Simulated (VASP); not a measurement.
# AlGa3N4 (Cmc2_1) in VASP: notebook

Runs on AlGa3N4. Level: PBEsol. Tasks: single point.

Program: VASP 6.6.1. These are calculated values, not measurements. Logs are shortened: lines on timing, memory, paths and dates and some standing lists are left out, and cuts for length are marked.

### 1 The cell of the first run

It takes space group Cmc2_1 (No. 36, orthorhombic). Conventional cell: a = 6.329 Å, b = 10.958 Å, c = 5.142 Å, α = 90.00°, β = 90.00°, γ = 90.00°. Within 2.5 Å of Al (site symmetry m) lie 4 N at 1.89 to 1.90 Å. Ga (site symmetry 1) has 4 N at 1.94 to 1.96 Å within 2.6 Å. Ga (site symmetry m) has 4 N at 1.94 to 1.95 Å within 2.6 Å. N (site symmetry m) has 2 Al at 1.90 Å and 2 Ga at 1.95 Å within 2.5 Å. Within 2.5 Å of N (site symmetry 1) lie 1 Al at 1.89 Å and 3 Ga at 1.95 to 1.96 Å. Within 2.6 Å of N (site symmetry m) lie 4 Ga at 1.94 to 1.95 Å.

### 2 Single point, PBEsol

INCAR reads:

```
PREC = Accurate
ENCUT = 520
EDIFF = 1E-6
ISMEAR = 0
SIGMA = 0.02
LREAL = Auto
LASPH = T
NELM = 60
ALGO = Normal
ISIF = 2
LWAVE = F
LCHARG = F
GGA = PS
NBANDS = 76
```

KPOINTS reads:

```
regular mesh
0
Gamma
  4 4 4
```

POSCAR reads:

```
AlGa3N4
1.0
    0.0000000000      0.0000000000     -5.1415351949
    3.1644403715      5.4809715009      0.0000000000
    3.1627084109     -5.4799715530      0.0000000000
Al Ga N
2 6 8
Direct
    0.0016258849      0.1674182750      0.3348365500
    0.5016258849      0.3325817250      0.6651634500
    0.0010222415      0.1679938395      0.8326779208
    0.0012731172      0.6662943786      0.3325887572
    0.0010222415      0.6646840813      0.8326779208
    0.5010222415      0.3320061605      0.1673220792
    0.5012731172      0.8337056214      0.6674112428
    0.5010222415      0.8353159187      0.1673220792
    0.6312645483      0.1702394131      0.3404788263
    0.6205755099      0.1705984508      0.8303454356
    0.6226409467      0.6664392188      0.3328784375
    0.6205755099      0.6597469848      0.8303454356
    0.1312645483      0.3297605869      0.6595211737
    0.1205755099      0.3294015492      0.1696545644
    0.1226409467      0.8335607812      0.6671215625
    0.1205755099      0.8402530152      0.1696545644
```

Potentials or basis: VASP PAW PBE potentials, release 64 (Al, Ga_d, N).

Run with:

```sh
$ cat potpaw_PBE.64/Al/POTCAR potpaw_PBE.64/Ga_d/POTCAR potpaw_PBE.64/N/POTCAR > POTCAR
$ mpirun -np 1 vasp_std > vasp.out
```

OUTCAR:

```text
PREC = Accurate
   ENCUT = 520
   EDIFF = 1E-6
   ISMEAR = 0
   LREAL = Auto
   LASPH = T
   NELM = 60
   ISIF = 2
   GGA = PS

 ion  position               nearest neighbor table
   1  0.002  0.167  0.335-  14 1.89  16 1.89  13 1.90   9 1.90   2 3.14   2 3.14
   2  0.502  0.333  0.665-  10 1.89  12 1.89   9 1.90  13 1.90   1 3.14   1 3.14
   3  0.001  0.168  0.833-  15 1.94  14 1.95  13 1.95  10 1.96
   4  0.001  0.666  0.333-  15 1.94  16 1.95  14 1.95  11 1.95
   5  0.001  0.665  0.833-  15 1.94  16 1.95  13 1.95  12 1.96
   6  0.501  0.332  0.167-  11 1.94  10 1.95   9 1.95  14 1.96
   7  0.501  0.834  0.667-  11 1.94  12 1.95  10 1.95  15 1.95
   8  0.501  0.835  0.167-  11 1.94  12 1.95   9 1.95  16 1.96
   9  0.631  0.170  0.340-   2 1.90   1 1.90   8 1.95   6 1.95
  10  0.621  0.171  0.830-   2 1.89   7 1.95   6 1.95   3 1.96
  11  0.623  0.666  0.333-   7 1.94   8 1.94   6 1.94   4 1.95
  12  0.621  0.660  0.830-   2 1.89   7 1.95   8 1.95   5 1.96
  13  0.131  0.330  0.660-   1 1.90   2 1.90   5 1.95   3 1.95
  14  0.121  0.329  0.170-   1 1.89   4 1.95   3 1.95   6 1.96
  15  0.123  0.834  0.667-   4 1.94   5 1.94   3 1.94   7 1.95
  16  0.121  0.840  0.170-   1 1.89   4 1.95   5 1.95   8 1.96

  LATTYP: Found a base centered orthorhombic cell.
 ALAT       =     6.3288807429
 B/A-ratio  =     1.7314188172
 C/A-ratio  =     0.8123924915

  Lattice vectors:

 A1 = (  -3.1627084109,   5.4799715530,   0.0000000000)
 A2 = (   6.3271487824,   0.0009999479,   0.0000000000)
 A3 = (   0.0000000000,   0.0000000000,  -5.1415351949)

Analysis of symmetry for initial positions (statically):
=====================================================================
 Subroutine PRICEL returns:
 Original cell was already a primitive cell.

 Routine SETGRP: Setting up the symmetry group for a
 base centered orthorhombic supercell.

 Subroutine GETGRP returns: Found  4 space group operations
 (whereof  2 operations were pure point group operations)
 out of a pool of  8 trial point group operations.

The static configuration has the point symmetry C_1h.
 The point group associated with its full space group is C_2v.

Analysis of symmetry for dynamics (positions and initial velocities):
=====================================================================
 Subroutine PRICEL returns:
 Original cell was already a primitive cell.

 Routine SETGRP: Setting up the symmetry group for a
 base centered orthorhombic supercell.

 Subroutine GETGRP returns: Found  4 space group operations
 (whereof  2 operations were pure point group operations)
 out of a pool of  8 trial point group operations.

The dynamic configuration has the point symmetry C_1h.
 The point group associated with its full space group is C_2v.

 Subroutine INISYM returns: Found  4 space group operations
 (whereof  2 operations are pure point group operations),
 and found     1 'primitive' translations

----------------------------------------------------------------------------------------

                                     Primitive cell

  volume of cell :     178.2866

  direct lattice vectors                    reciprocal lattice vectors
     0.000000000  0.000000000 -5.141535195     0.000000000  0.000000000 -0.194494438
     3.164440372  5.480971501  0.000000000     0.158034658  0.091208054  0.000000000
     3.162708411 -5.479971553  0.000000000     0.158063496 -0.091258002  0.000000000

  length of vectors
     5.141535195  6.328880743  6.327148861     0.194494438  0.182466058  0.182516003

  position of ions in fractional coordinates (direct lattice)
     0.001625885  0.167418275  0.334836550
     0.501625885  0.332581725  0.665163450
     0.001022242  0.167993839  0.832677921
     0.001273117  0.666294379  0.332588757
     0.001022242  0.664684081  0.832677921
     0.501022242  0.332006161  0.167322079
[... 8 lines left out ...]
     0.122640947  0.833560781  0.667121563
     0.120575510  0.840253015  0.169654564

  ion indices of the primitive-cell ions
   primitive index   ion index
                 1           1
                 2           2
                 3           3
                 4           4
                 5           5
                 6           6
[... 8 lines left out ...]
                15          15
                16          16

----------------------------------------------------------------------------------------

 KPOINTS: regular mesh

Automatic generation of k-mesh.
 Grid dimensions read from file:
 generate k-points for:    4    4    4

 Generating k-lattice:

  Cartesian coordinates                     Fractional coordinates (reciprocal lattice)
     0.000000000  0.000000000 -0.048623610     0.250000000  0.000000000  0.000000000
     0.039508665  0.022802014  0.000000000     0.000000000  0.250000000  0.000000000
     0.039515874 -0.022814500  0.000000000     0.000000000  0.000000000  0.250000000

  Length of vectors
     0.048623610  0.045616515  0.045629001

  Shift w.r.t. Gamma in fractional coordinates (k-lattice)
     0.000000000  0.000000000  0.000000000

 Subroutine IBZKPT returns following result:
 ===========================================

 Found     21 irreducible k-points:

 Following reciprocal coordinates:
            Coordinates               Weight
  0.000000  0.000000  0.000000      1.000000
  0.250000  0.000000  0.000000      2.000000
  0.500000  0.000000  0.000000      1.000000
  0.000000  0.250000  0.000000      4.000000
  0.250000  0.250000  0.000000      8.000000
  0.500000  0.250000  0.000000      4.000000
[... 13 lines left out ...]
  0.250000  0.000000  0.500000      2.000000
  0.500000  0.000000  0.500000      1.000000
   k-points           NKPTS =     21   k-points in BZ     NKDIM =     21   number of bands    NBANDS=     76
   number of dos      NEDOS =    301   number of ions     NIONS =     16
   total plane-waves  NPLWV =  92160
   dimension x,y,z NGX =    40 NGY =   48 NGZ =   48
   dimension x,y,z NGXF=    80 NGYF=   96 NGZF=   96
   ions per type =               2   6   8
   NGX,Y,Z   is equivalent  to a cutoff of  12.93, 12.61, 12.61 a.u.
   NGXF,Y,Z  is equivalent  to a cutoff of  25.87, 25.22, 25.22 a.u.
 SYSTEM =  unknown system
   PREC   = accura    normal or accurate (medium, high low for compatibility)
   ISTART =      0    job   : 0-new  1-cont  2-samecut
   ICHARG =      2    charge: 1-file 2-atom 10-const
   ISPIN  =      1    spin polarized calculation?
   LNONCOLLINEAR =      F non collinear calculations
   LSORBIT =      F    spin-orbit coupling
   LASPH  =      T    aspherical Exc in radial PAW
   ENCUT  =  520.0 eV  38.22 Ry    6.18 a.u.   9.56 11.77 11.76*2*pi/ulx,y,z
   NELM   =     60;   NELMIN=  2; NELMDL= -5     # of ELM steps
   EDIFF  = 0.1E-05   stopping-criterion for ELM
   LREAL  =      T    real-space projection
   EDIFFG = 0.1E-04   stopping-criterion for IOM
   NSW    =      0    number of steps for IOM
   IBRION =     -1    ionic relax: 0-MD 1-quasi-New 2-CG
   NFREE  =      0    steps in history (QN), initial steepest desc. (CG)
   ISIF   =      2    stress and relaxation
   ISYM   =      2    0-nonsym 1-usesym 2-fastsym
   POTIM  = 0.5000    time-step for ionic-motion
   TEBEG  =    0.0;   TEEND  =   0.0 temperature during run
   PSTRESS=    0.0 pullay stress
   NELECT =     124.0000    total number of electrons
   NUPDOWN=      -1.0000    fix difference up-down
   EMIN   =  10.00;   EMAX   =-10.00  energy-range for DOS
   EFERMI =   0.00;   METHOD = LEGACY
   ISMEAR =     0;   SIGMA  =   0.02  broadening in eV -4-tet -1-fermi 0-gaus
   EFERMI_NEDOS =   21; number of points for ismear=-14 and -15
   IALGO  =     38    algorithm
   IMIX   =      4    mixing-type and parameters
     AMIX     =   0.40;   BMIX     =  1.00
     AMIX_MAG =   1.60;   BMIX_MAG =  1.00
  volume/ion in A,a.u.               =      11.14        75.20
  Fermi-wavevector in a.u.,A,eV,Ry     =   1.450471  2.740993 28.624847  2.103867
  Thomas-Fermi vector in A             =   2.568079
   LORBIT       =      0    0 simple, 1 ext, 2 COOP (PROOUT), +10 PAW based schemes
   GGA     = PS    functional components
   LHFCALC =     F    Hartree Fock is set to
   AEXX    =    0.0000 exact exchange contribution
   IVDW    =     0    specifies the selected vdW correction
   LEPSILON=     F    determine dielectric tensor
   LRPA    =     F    only Hartree local field effects (RPA)
 non-spin polarized calculation
 Gauss-broadening in eV      SIGMA  =   0.02
  energy-cutoff  :      520.00
  volume of cell :      178.29
 maximum number of plane-waves:      4814
 NGX is ok and might be reduce to    40
   NGX = 19   NGY = 23   NGZ = 23

 number of electron     124.0000048 magnetization

 Free energy of the ion-electron system (eV)
  ---------------------------------------------------
  ext. energy  EPLUGINS =         0.00000000
  ---------------------------------------------------
  free energy    TOTEN  =      -110.06606542 eV

  energy without entropy =     -110.06606542  energy(sigma->0) =     -110.06606542

 E-fermi :   5.5090     XC(G=0): -11.7363

 val. band max:        5.4039628475   @ k =   0.0000   0.0000   0.0000
 cond. band min:       7.8186359798   @ k =   0.0000   0.0000   0.0000
 fundamental gap:      2.4146731323
 Fermi energy:         5.5089545980

 k-point     1 :       0.0000    0.0000    0.0000
  band No.  band energies     occupation
      1     -10.3918      2.00000
      2      -9.4499      2.00000
      3      -9.4366      2.00000
      4      -9.3359      2.00000
      5      -9.2414      2.00000
      6      -9.0850      2.00000
[... 66 lines left out ...]
     73      12.2093      0.00000
     74      14.1770      0.00000

 k-point     2 :       0.2500    0.0000    0.0000
  band No.  band energies     occupation
      1     -10.2008      2.00000
      2      -9.4823      2.00000
      3      -9.3906      2.00000
      4      -9.3314      2.00000
      5      -9.1822      2.00000
      6      -9.0735      2.00000
[... 66 lines left out ...]
     73      13.0564      0.00000
     74      13.2212      0.00000

 k-point     3 :       0.5000    0.0000    0.0000
  band No.  band energies     occupation
      1      -9.7686      2.00000
      2      -9.7686      2.00000
      3      -9.3242      2.00000
      4      -9.3242      2.00000
      5      -9.0910      2.00000
      6      -9.0910      2.00000
[... 1375 lines left out ...]
     73      13.2805      0.00000
     74      13.4052      0.00000

 k-point    21 :       0.5000    0.0000    0.5000
  band No.  band energies     occupation
      1      -9.5171      2.00000
      2      -9.5171      2.00000
      3      -9.3963      2.00000
      4      -9.3963      2.00000
      5      -9.0959      2.00000
      6      -9.0959      2.00000
[... 66 lines left out ...]
     73      13.4122      0.00000
     74      13.4179      0.00000
 [bands above 74 left out]

------------------------ aborting loop because EDIFF is reached ----------------------------------------

  FORCE on cell =-STRESS in cart. coord.  units (eV):
  Direction    XX          YY          ZZ          XY          YZ          ZX
  --------------------------------------------------------------------------------------
  -------------------------------------------------------------------------------------
  Total       -0.1660225     -0.1612000     -0.1692029      0.0041764     -0.0000000      0.0000000
  in kB       -1.4919651     -1.4486281     -1.5205463      0.0375309     -0.0000000      0.0000000
  external PRESSURE =      -1.4870465 kB  Pullay stress =       0.0000000 kB

 VOLUME and BASIS-vectors are now :
 -----------------------------------------------------------------------------
  energy-cutoff  :      520.00
  volume of cell :      178.29
      direct lattice vectors                 reciprocal lattice vectors
     0.000000000  0.000000000 -5.141535195     0.000000000  0.000000000 -0.194494438
     3.164440372  5.480971501  0.000000000     0.158034658  0.091208054  0.000000000
     3.162708411 -5.479971553  0.000000000     0.158063496 -0.091258002  0.000000000

 POSITION                                       TOTAL-FORCE (eV/Angst)
 -----------------------------------------------------------------------------------
      1.58878     -0.91728     -0.00836        -0.002018      0.001165      0.000306
      3.15615     -1.82221     -2.57913         0.002018     -0.001165      0.000306
      3.16512     -3.64228     -0.00526        -0.003822     -0.004584      0.003542
      3.16033      1.82936     -0.00655         0.004318     -0.002493      0.008755
      4.73687     -0.91994     -0.00526         0.002059      0.005603      0.003542
      1.57980      0.90280     -2.57602         0.003822      0.004584      0.003542
[... 8 lines left out ...]
      4.74766      0.91292     -0.63056        -0.000340      0.000196     -0.004893
      3.19550      3.67570     -0.61994        -0.007743     -0.004379     -0.005815
 -----------------------------------------------------------------------------------
    total drift:                                0.000027     -0.000042      0.013184

  FREE ENERGIE OF THE ION-ELECTRON SYSTEM (eV)
  ---------------------------------------------------
  free  energy   TOTEN  =      -110.0660654226 eV

  energy  without entropy=     -110.0660654226  energy(sigma->0) =     -110.06606542
```

Run time: 9.9 min. Hardware: 1 thread of AMD EPYC 7R43 (Zen 3), shared host; peak memory 0.35 GiB.

What came out:

| Property | Result |
| --- | --- |
| Free energy | -110.0661 eV |
| Pressure | -0.1 GPa |
| Largest force | 0.011 eV/Å |
| Band gap on the k mesh | 2.41 eV, direct |

Forces in eV/Å, atoms in the order of the input:
```
Al  -0.002  0.001  0.000
Al   0.002 -0.001  0.000
Ga  -0.004 -0.005  0.004
Ga   0.004 -0.002  0.009
Ga   0.002  0.006  0.004
Ga   0.004  0.005  0.004
Ga  -0.004  0.002  0.009
Ga  -0.002 -0.006  0.004
N   -0.007  0.004  0.000
N    0.000 -0.009 -0.006
N    0.000  0.000 -0.005
N    0.008  0.004 -0.006
N    0.007 -0.004  0.000
N    0.000  0.009 -0.006
N    0.000  0.000 -0.005
N   -0.008 -0.004 -0.006
```

Levels at points of the mesh, in eV from the valence-band top:
```csv
k point,band 60,band 61,band 62,band 63,band 64,band 65
"(0.00, 0.00, 0.00)",-0.05,-0.03,0.00,2.41,4.63,4.92
"(0.50, 0.00, 0.00)",-0.51,-0.50,-0.50,4.42,4.42,4.45
"(0.00, 0.50, 0.00)",-0.60,-0.56,-0.32,4.59,4.73,5.60
"(0.50, 0.50, 0.00)",-1.31,-1.10,-1.10,5.38,5.38,5.51
"(0.00, 0.00, 0.50)",-0.61,-0.53,-0.39,4.64,4.67,5.62
"(0.50, 0.00, 0.50)",-1.31,-1.09,-1.09,5.39,5.39,5.54
```

Caveat: the PAW data sets were made with another functional, which shifts forces and pressure a little.

[end of part 1 of 2]
